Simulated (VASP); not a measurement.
# Hf3TiN4 (P-6m2) in VASP: a series of runs

Hf3TiN4 is run at these levels: PBE, revPBE; tasks: single point.

Everything below comes from runs of VASP 6.6.1. Logs are shortened: lines on timing, memory, paths and dates and some standing lists are left out, and cuts for length are marked.

## 1. The cell of the first run

Symmetry: P-6m2, No. 187, hexagonal system. Conventional cell: a = 3.113 Å, b = 3.113 Å, c = 10.745 Å, α = 90.00°, β = 90.00°, γ = 120.00°. Within 3.3 Å of Hf (site symmetry -6m2) lie 6 N at 2.26 Å and 12 Hf at 3.11 to 3.29 Å. Hf (site symmetry 3m) has 6 N at 2.25 to 2.27 Å and 9 Hf at 3.11 to 3.29 Å and 3 Ti at 3.18 Å within 3.3 Å. Ti (site symmetry -6m2) has 6 N at 2.20 Å within 2.9 Å. Within 3.2 Å of N (site symmetry 3m) lie 6 Hf at 2.26 to 2.27 Å and 8 N at 2.73 to 3.11 Å. Within 2.9 Å of N (site symmetry 3m) lie 3 Ti at 2.20 Å and 3 Hf at 2.25 Å and 2 N at 2.55 to 2.73 Å.

## 2. Single point, PBE

INCAR

```
SYSTEM = Hf3TiN4
PREC = Accurate
ENCUT = 520
EDIFF = 1E-6
ISMEAR = 0
SIGMA = 0.1
LREAL = .False.
LASPH = .True.
NELM = 60
ALGO = Normal
ISIF = 2
LWAVE = .False.
LCHARG = .False.
GGA = PE
NBANDS = 41
```

KPOINTS

```
Automatic mesh
0
Gamma
  6 6 2
  0 0 0
```

POSCAR

```
Hf3TiN4
1.0
    3.1133676000      0.0000000000      0.0000000000
   -1.5566838000      2.6962554000      0.0000000000
    0.0000000000      0.0000000000     10.7451938000
Hf Ti N
3 1 4
Direct
    0.6666667000      0.3333333000      0.5000000000
    0.3333333000      0.6666667000      0.7559590000
    0.3333333000      0.6666667000      0.2440410000
    0.6666667000      0.3333333000      0.0000000000
    0.0000000000      0.0000000000      0.6274940000
    0.0000000000      0.0000000000      0.1184420000
    0.0000000000      0.0000000000      0.8815580000
    0.0000000000      0.0000000000      0.3725060000
```

Potentials or basis: VASP PAW PBE potentials, release 64 (Hf_pv, Ti_sv, N).

Run with:

```
$ cat potpaw_PBE.64/Hf_pv/POTCAR potpaw_PBE.64/Ti_sv/POTCAR potpaw_PBE.64/N/POTCAR > POTCAR
$ mpirun -np 1 vasp_std > vasp.out
```

OUTCAR:

```text
SYSTEM = Hf3TiN4
   PREC = Accurate
   ENCUT = 520
   EDIFF = 1E-6
   ISMEAR = 0
   LREAL = .False.
   LASPH = .True.
   NELM = 60
   ISIF = 2
   GGA = PE

 ion  position               nearest neighbor table
   1  0.667  0.333  0.500-   5 2.26   8 2.26   5 2.26   8 2.26   5 2.26   8 2.26   2 3.29   3 3.29
                             2 3.29   3 3.29   2 3.29   3 3.29
   2  0.333  0.667  0.756-   7 2.25   7 2.25   7 2.25   5 2.27   5 2.27   5 2.27   4 3.18   4 3.18
                             4 3.18   1 3.29   1 3.29   1 3.29
   3  0.333  0.667  0.244-   6 2.25   6 2.25   6 2.25   8 2.27   8 2.27   8 2.27   4 3.18   4 3.18
                             4 3.18   1 3.29   1 3.29   1 3.29
   4  0.667  0.333  0.000-   6 2.20   7 2.20   6 2.20   7 2.20   6 2.20   7 2.20   2 3.18   3 3.18
                             2 3.18   3 3.18   2 3.18   3 3.18
   5  0.000  0.000  0.627-   1 2.26   1 2.26   1 2.26   2 2.27   2 2.27   2 2.27
   6  0.000  0.000  0.118-   4 2.20   4 2.20   4 2.20   3 2.25   3 2.25   3 2.25
   7  0.000  0.000  0.882-   4 2.20   4 2.20   4 2.20   2 2.25   2 2.25   2 2.25
   8  0.000  0.000  0.373-   1 2.26   1 2.26   1 2.26   3 2.27   3 2.27   3 2.27

  LATTYP: Found a hexagonal cell.
 ALAT       =     3.1133676000
 C/A-ratio  =     3.4513090584

  Lattice vectors:

 A1 = (   3.1133676000,   0.0000000000,   0.0000000000)
 A2 = (  -1.5566838000,   2.6962554000,   0.0000000000)
 A3 = (   0.0000000000,   0.0000000000,  10.7451938000)

Analysis of symmetry for initial positions (statically):
=====================================================================
 Subroutine PRICEL returns:
 Original cell was already a primitive cell.

 Routine SETGRP: Setting up the symmetry group for a
 hexagonal supercell.

 Subroutine GETGRP returns: Found 12 space group operations
 (whereof 12 operations were pure point group operations)
 out of a pool of 24 trial point group operations.

The static configuration has the point symmetry D_3h.

Analysis of symmetry for dynamics (positions and initial velocities):
=====================================================================
 Subroutine PRICEL returns:
 Original cell was already a primitive cell.

 Routine SETGRP: Setting up the symmetry group for a
 hexagonal supercell.

 Subroutine GETGRP returns: Found 12 space group operations
 (whereof 12 operations were pure point group operations)
 out of a pool of 24 trial point group operations.

The dynamic configuration has the point symmetry D_3h.

 Subroutine INISYM returns: Found 12 space group operations
 (whereof 12 operations are pure point group operations),
[... 104 lines left out ...]
   ISYM   =      2    0-nonsym 1-usesym 2-fastsym
   POTIM  = 0.5000    time-step for ionic-motion
   TEBEG  =    0.0;   TEEND  =   0.0 temperature during run
   PSTRESS=    0.0 pullay stress
   NELECT =      62.0000    total number of electrons
   NUPDOWN=      -1.0000    fix difference up-down
   EMIN   =  10.00;   EMAX   =-10.00  energy-range for DOS
   EFERMI =   0.00;   METHOD = LEGACY
   ISMEAR =     0;   SIGMA  =   0.10  broadening in eV -4-tet -1-fermi 0-gaus
   EFERMI_NEDOS =   21; number of points for ismear=-14 and -15
   IALGO  =     38    algorithm
   IMIX   =      4    mixing-type and parameters
     AMIX     =   0.40;   BMIX     =  1.00
     AMIX_MAG =   1.60;   BMIX_MAG =  1.00
  volume/ion in A,a.u.               =      11.27        76.09
  Fermi-wavevector in a.u.,A,eV,Ry     =   1.444786  2.730249 28.400888  2.087406
  Thomas-Fermi vector in A             =   2.563042
   LORBIT       =      0    0 simple, 1 ext, 2 COOP (PROOUT), +10 PAW based schemes
   GGA     = PE    functional components
   LHFCALC =     F    Hartree Fock is set to
   AEXX    =    0.0000 exact exchange contribution
   IVDW    =     0    specifies the selected vdW correction
   LEPSILON=     F    determine dielectric tensor
   LRPA    =     F    only Hartree local field effects (RPA)
 non-spin polarized calculation
 Gauss-broadening in eV      SIGMA  =   0.10
  energy-cutoff  :      520.00
  volume of cell :       90.20
 maximum number of plane-waves:      2448
 NGX is ok and might be reduce to    24

 number of electron      61.9999998 magnetization

 Free energy of the ion-electron system (eV)
  ---------------------------------------------------
  ext. energy  EPLUGINS =         0.00000000
  ---------------------------------------------------
  free energy    TOTEN  =       -84.29173090 eV

  energy without entropy =      -84.27648740  energy(sigma->0) =      -84.28410915

 E-fermi :   8.2872     XC(G=0): -12.6817

 val. band max:        8.1542130362   @ k =   0.3333   0.1667   0.0000
 cond. band min:       8.3167716290   @ k =   0.5000   0.0000   0.0000
 fundamental gap:      0.1625585928
 Fermi energy:         8.2871639690

 k-point     1 :       0.0000    0.0000    0.0000
  band No.  band energies     occupation
      1     -49.4228      2.00000
      2     -25.7965      2.00000
      3     -25.4930      2.00000
      4     -25.4930      2.00000
      5     -23.1330      2.00000
      6     -22.9145      2.00000
[... 605 lines left out ...]
     40      12.3077      0.00000
     41      13.5186      0.00000

------------------------ aborting loop because EDIFF is reached ----------------------------------------

  FORCE on cell =-STRESS in cart. coord.  units (eV):
  Direction    XX          YY          ZZ          XY          YZ          ZX
  --------------------------------------------------------------------------------------
  -------------------------------------------------------------------------------------
  Total       -1.2250870     -1.2250870     -0.3427227      0.0000000      0.0000000      0.0000000
  in kB      -21.7606487    -21.7606482     -6.0876230      0.0000000      0.0000000      0.0000000
  external PRESSURE =     -16.5363066 kB  Pullay stress =       0.0000000 kB

 VOLUME and BASIS-vectors are now :
 -----------------------------------------------------------------------------
  energy-cutoff  :      520.00
  volume of cell :       90.20
      direct lattice vectors                 reciprocal lattice vectors
     3.113367600  0.000000000  0.000000000     0.321195608  0.185442373  0.000000000
    -1.556683800  2.696255400  0.000000000     0.000000000  0.370884746  0.000000000
     0.000000000  0.000000000 10.745193800     0.000000000  0.000000000  0.093064864

 POSITION                                       TOTAL-FORCE (eV/Angst)
 -----------------------------------------------------------------------------------
      1.55668      0.89875      5.37260        -0.000000      0.000000     -0.000000
     -0.00000      1.79750      8.12293        -0.000000      0.000000     -0.074444
     -0.00000      1.79750      2.62227        -0.000000      0.000000      0.074444
      1.55668      0.89875      0.00000         0.000000     -0.000000     -0.000000
      0.00000      0.00000      6.74254        -0.000000      0.000000      0.023082
      0.00000      0.00000      1.27268        -0.000000      0.000000      0.072102
      0.00000      0.00000      9.47251        -0.000000      0.000000     -0.072102
      0.00000      0.00000      4.00265        -0.000000      0.000000     -0.023082
 -----------------------------------------------------------------------------------
    total drift:                               -0.000237      0.000137      0.000000

  FREE ENERGIE OF THE ION-ELECTRON SYSTEM (eV)
  ---------------------------------------------------
  free  energy   TOTEN  =       -84.2917309021 eV

  energy  without entropy=      -84.2764874048  energy(sigma->0) =      -84.28410915
```

OSZICAR:

```text
N       E                     dE             d eps       ncg     rms          rms(c)
DAV:   1     0.529592672165E+03    0.52959E+03   -0.32409E+04  1148   0.162E+03
DAV:   2    -0.378252271931E+02   -0.56742E+03   -0.53787E+03  1291   0.456E+02
DAV:   3    -0.965159544028E+02   -0.58691E+02   -0.57148E+02  1625   0.125E+02
DAV:   4    -0.993413526960E+02   -0.28254E+01   -0.28096E+01  1648   0.248E+01
[... 14 lines left out ...]
DAV:  19    -0.842917347702E+02    0.61265E-06   -0.15422E-05  1480   0.267E-02    0.323E-02
DAV:  20    -0.842917348059E+02   -0.35700E-07   -0.55483E-05  1567   0.505E-02    0.209E-02
DAV:  21    -0.842917326805E+02    0.21255E-05   -0.45701E-06  1272   0.134E-02    0.156E-02
DAV:  22    -0.842917311835E+02    0.14970E-05   -0.10456E-05  1366   0.208E-02    0.673E-03
DAV:  23    -0.842917309021E+02    0.28135E-06   -0.14875E-06  1004   0.868E-03
   1 F= -.84291731E+02 E0= -.84284109E+02  d E =-.152435E-01
```

Run time: 78 s. Hardware: 1 thread of Intel Xeon Platinum 8488C (Sapphire Rapids), shared host; peak memory 0.22 GiB.

What came out:

```yaml
Free_energy: -84.2917 eV
Pressure: -1.7 GPa
Largest_force: 0.074 eV/Å
Band_gap_on_the_k_mesh: zero (bands 31 and 32 overlap by 1.16 eV)
```

Forces in eV/Å, atoms in the order of the input:
```
Hf   0.000  0.000  0.000
Hf   0.000  0.000 -0.074
Hf   0.000  0.000  0.074
Ti   0.000  0.000  0.000
N    0.000  0.000  0.023
N    0.000  0.000  0.072
N    0.000  0.000 -0.072
N    0.000  0.000 -0.023
```

Caveat: the k points lie up to 0.39 Å⁻¹ apart, too coarse for converged energies and pressures of a metal; spin-orbit coupling is left out, which moves the levels of the heavy elements.

## 3. Single point, PBE

INCAR

```
SYSTEM = Hf3TiN4
PREC = Accurate
ENCUT = 520
EDIFF = 1E-7
ISMEAR = 0
SIGMA = 0.1
LREAL = .FALSE.
LASPH = .TRUE.
NELM = 60
ALGO = Normal
ISIF = 2
LWAVE = .FALSE.
LCHARG = .FALSE.
GGA = PE
NBANDS = 41
```

KPOINTS

```
Automatic mesh
0
G
  12 12 4
  0 0 0
```

POSCAR

```
Hf3TiN4
1.0
    3.1133675810      0.0000000000      0.0000000000
   -1.5566837905      2.6962554165      0.0000000000
    0.0000000000      0.0000000000     10.7451938000
Hf Ti N
3 1 4
Direct
    0.6666666667      0.3333333333      0.5000000000
    0.3333333333      0.6666666667      0.7559590000
    0.3333333333      0.6666666667      0.2440410000
    0.6666666667      0.3333333333      0.0000000000
    0.0000000000      0.0000000000      0.6274940000
    0.0000000000      0.0000000000      0.1184420000
    0.0000000000      0.0000000000      0.8815580000
    0.0000000000      0.0000000000      0.3725060000
```

Potentials or basis: VASP PAW PBE potentials, release 64 (Hf_pv, Ti_sv, N).

Run with:

```
$ cat potpaw_PBE.64/Hf_pv/POTCAR potpaw_PBE.64/Ti_sv/POTCAR potpaw_PBE.64/N/POTCAR > POTCAR
$ mpirun -np 1 vasp_std > vasp.out
```

Wall time 4.8 min (1 thread of Intel Xeon Platinum 8488C (Sapphire Rapids), shared host); peak memory 0.32 GiB.

It converged, with:

| Quantity | Value |
| --- | --- |
| Free energy | -84.3169 eV |
| Pressure | -1.7 GPa |
| Largest force | 0.116 eV/Å |
| Band gap on the k mesh | zero (bands 31 and 32 overlap by 1.16 eV) |

Forces on the atoms (eV/Å):
```
Hf   0.000  0.000  0.000
Hf   0.000  0.000 -0.008
Hf   0.000  0.000  0.008
Ti   0.000  0.000  0.000
N    0.000  0.000  0.000
N    0.000  0.000  0.116
N    0.000  0.000 -0.116
N    0.000  0.000  0.000
```

Levels at points of the mesh, in eV from the Fermi level:
```
           k point  band 28  band 29  band 30  band 31  band 32  band 33  band 34  band 35
(0.00, 0.00, 0.00)    -3.30    -1.46    -0.58     0.49     0.49     1.06     1.06     1.22
(0.50, 0.00, 0.00)    -3.11    -2.55    -2.20    -0.31    -0.01     2.00     2.04     2.21
(0.00, 0.00, 0.50)    -3.39    -3.32     0.36     0.87     0.87     0.96     1.08     1.08
(0.50, 0.00, 0.50)    -3.53    -3.41    -1.46    -1.12     0.94     1.21     1.99     2.06
```

Caveat: spin-orbit coupling is left out, which moves the levels of the heavy elements.

## 4. Single point, revPBE

This run uses another cell than the first one, of 11.43 Å³/atom.

INCAR

```
PREC = Accurate
ENCUT = 520
EDIFF = 1E-7
ISMEAR = 0
SIGMA = 0.1
LREAL = False
LASPH = True
NELM = 80
ALGO = Normal
ISIF = 2
LWAVE = False
LCHARG = False
GGA = RE
NBANDS = 41
```

KPOINTS

```
regular mesh
0
Gamma
  12 12 4
```

POSCAR

```
Hf3TiN4
1.0
    3.1273532588      0.0000000000      0.0000000000
   -1.5636766294      2.7083673688      0.0000000000
    0.0000000000      0.0000000000     10.7941647919
Hf Ti N
3 1 4
Direct
    0.6666666667      0.3333333333      0.5000000000
    0.3333333333      0.6666666667      0.7558795839
    0.3333333333      0.6666666667      0.2441204161
    0.6666666667      0.3333333333      0.0000000000
    0.0000000000      0.0000000000      0.6274278816
    0.0000000000      0.0000000000      0.1186495514
    0.0000000000      0.0000000000      0.8813504486
    0.0000000000      0.0000000000      0.3725721184
```

Run with:

```
$ cat potpaw_PBE.64/Hf_pv/POTCAR potpaw_PBE.64/Ti_sv/POTCAR potpaw_PBE.64/N/POTCAR > POTCAR
$ mpirun -np 1 vasp_std > vasp.out
```

Wall time 5.4 min (1 thread of Intel Xeon Platinum 8488C (Sapphire Rapids), shared host); peak memory 0.33 GiB.

The run converged. Its results:

```
Free energy            : -81.1130 eV
Pressure               : -1.7 GPa
Largest force          : 0.116 eV/Å
Band gap on the k mesh : zero (bands 31 and 32 overlap by 1.14 eV)
```

Forces in eV/Å, atoms in the order of the input:
```
Hf   0.000  0.000  0.000
Hf   0.000  0.000 -0.009
Hf   0.000  0.000  0.009
Ti   0.000  0.000  0.000
N    0.000  0.000  0.001
N    0.000  0.000  0.116
N    0.000  0.000 -0.116
N    0.000  0.000 -0.001
```

Levels at points of the mesh, in eV from the Fermi level:
| k point | band 29 | band 30 | band 31 | band 32 | band 33 | band 34 |
| --- | --- | --- | --- | --- | --- | --- |
| (0.00, 0.00, 0.00) | -1.46 | -0.56 | 0.49 | 0.49 | 1.04 | 1.04 |
| (0.50, 0.00, 0.00) | -2.51 | -2.20 | -0.32 | -0.03 | 1.95 | 1.99 |
| (0.00, 0.00, 0.50) | -3.31 | 0.35 | 0.85 | 0.85 | 0.95 | 1.06 |
| (0.50, 0.00, 0.50) | -3.40 | -1.45 | -1.12 | 0.92 | 1.17 | 1.94 |

Caveat: the PAW data sets were made with another functional, which shifts forces and pressure a little; spin-orbit coupling is left out, which moves the levels of the heavy elements.

## 5. The runs side by side

```tsv
level	cell	k mesh	gap on the mesh (eV)	pressure (GPa)	largest force (eV/Å)
PBE	a = 3.113, b = 3.113, c = 10.745 Å, angles 90.0, 90.0, 120.0°, 8 atoms, atomic positions A	6 × 6 × 2	none	-1.7	0.07
PBE	a = 3.113, b = 3.113, c = 10.745 Å, angles 90.0, 90.0, 120.0°, 8 atoms, atomic positions A	12 × 12 × 4	none	-1.7	0.12
revPBE	a = 3.127, b = 3.127, c = 10.794 Å, angles 90.0, 90.0, 120.0°, 8 atoms, atomic positions B	12 × 12 × 4	none	-1.7	0.12
```

Alike in all rows: task single point; potentials or basis VASP PAW PBE potentials, release 64 (Hf_pv, Ti_sv, N); no spin polarisation; cutoff (eV) 520; smearing gaussian 0.1 eV.

Caveats: some runs use coarse meshes; spin-orbit coupling is left out, which moves the levels of the heavy elements; the PAW data sets were made with another functional, which shifts forces and pressure a little (at least some runs).

Total energies depend on the potentials used, so only differences within one code and one set of settings carry meaning.

The gap in the log of VASP goes by the Fermi energy; the results here count the filled bands.